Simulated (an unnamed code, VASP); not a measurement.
## Two plane-wave programs on CaO

File INCAR:

```
SYSTEM = CaO
PREC     = Accurate       ! precision mode
ENCUT    = 600            ! plane-wave cutoff, eV
EDIFF    = 1E-6           ! SCF threshold, eV
ISMEAR   = 0              ! smearing method
SIGMA    = 0.02           ! smearing width, eV
LREAL    = .FALSE.        ! projectors in reciprocal space
LASPH    = .TRUE.         ! aspherical terms in the spheres
NELM     = 200            ! most SCF steps
ALGO     = Normal         ! electronic algorithm
ISIF     = 2              ! what is computed and relaxed
LWAVE    = .FALSE.        ! write WAVECAR
LCHARG   = .TRUE.         ! write CHGCAR
MAGMOM   = 0 0 0 0 0 0 0 0 0 0 0 0 ! initial moments
LORBIT   = 11             ! projections on sites
LSORBIT  = .TRUE.         ! spin-orbit coupling
GGA_COMPAT= .FALSE.      
LORBMOM  = .TRUE.       
GGA      = PE             ! functional
LVHAR    = .TRUE.       
NBANDS   = 46             ! bands
```

The input KPOINTS:

```
Automatic mesh
0
G
  6 6 4
  0 0 0
```

POSCAR

```
CaO
1.0
    3.4691241113      0.0000000000      0.0000000000
    0.0000000000      3.4691241113      0.0000000000
    0.0000000000      0.0000000000      4.7887904242
Ca O
2 2
Direct
    0.0000000000      0.0000000000      0.0000000000
    0.5000000000      0.5000000000      0.5000000000
    0.5000000000      0.5000000000      0.0000000000
    0.0000000000      0.0000000000      0.5000000000
```

Input for the unnamed code:

```yaml
crystal:
  lattice:
    - [3.4691241113, 0.0, 0.0]
    - [0.0, 3.4691241113, 0.0]
    - [0.0, 0.0, 4.7887904242]
  atoms:
    - { symbol: Ca, position: [0.0, 0.0, 0.0] }
    - { symbol: O, position: [0.5, 0.5, 0.0] }
    - { symbol: Ca, position: [0.5, 0.5, 0.5] }
    - { symbol: O, position: [0.0, 0.0, 0.5] }
basis:
  ecutwfc: 420
kpoints:
  mp_grid: { grid: [6, 6, 4] }
  band_path:
    path:
      - [[0.0, 0.0, 0.0], [0.5, 0.5, 0.0], [0.5, 0.5, 0.5], [0.5, 0.0, 0.5], [0.0, 0.0, 0.0], [0.0, 0.0, 1.0], [0.23760351, 0.0, 1.0]]
      - [[0.76239649, 0.0, 0.0], [0.0, 0.0, 0.0]]
      - [[0.5, 0.5, 0.0], [0.76239649, 0.23760351, 0.0]]
      - [[0.23760351, 0.23760351, 1.0], [0.0, 0.0, 1.0]]
    npoints: 10
hamiltonian:
  xc: pbe
  pseudopotentials: { kind: paw_fr, paw: { folder: soft_1 } }
scf:
  occupations: { method: gaussian, width: 0.02 }
  n_extra_bands: 16
output:
  forces: true
  stress: true
  eigenvalues: true
magnetization:
  noncollinear: true
  spin_orbit: true
```

Alike in both runs: task single point; functional PBE; k mesh 6 × 6 × 4; occupations gaussian, width 0.02 eV; non-collinear spin, spin-orbit coupling.

```csv
,VASP,unnamed code
version,VASP 6.6.1,unnamed code
potentials or method,"VASP PAW PBE potentials, release 64 (Ca_sv, O)","plane waves, PAW"
plane-wave cutoff (eV),600,420
valence electrons in the cell,32,32
```

The unnamed code gave:

- pressure (GPa): -2.1

Estimate VASP's values.

pressure (GPa): -1.7.

The functional is the same, so the differences come from potentials, cutoffs and numerics.

Run times:

- unnamed code: 14 s of wall time on 2 threads of an AMD EPYC 7R13 (Zen 3), started by `dft run input.yaml --threads 2 --pin off --max-ram 32768MiB --backend cpu --events-out ev --progress --plain --runs-dir out`.

Each run was timed once on a host shared with other jobs, which can slow it. A time includes anything else that the run computed. The unnamed code was a development build.
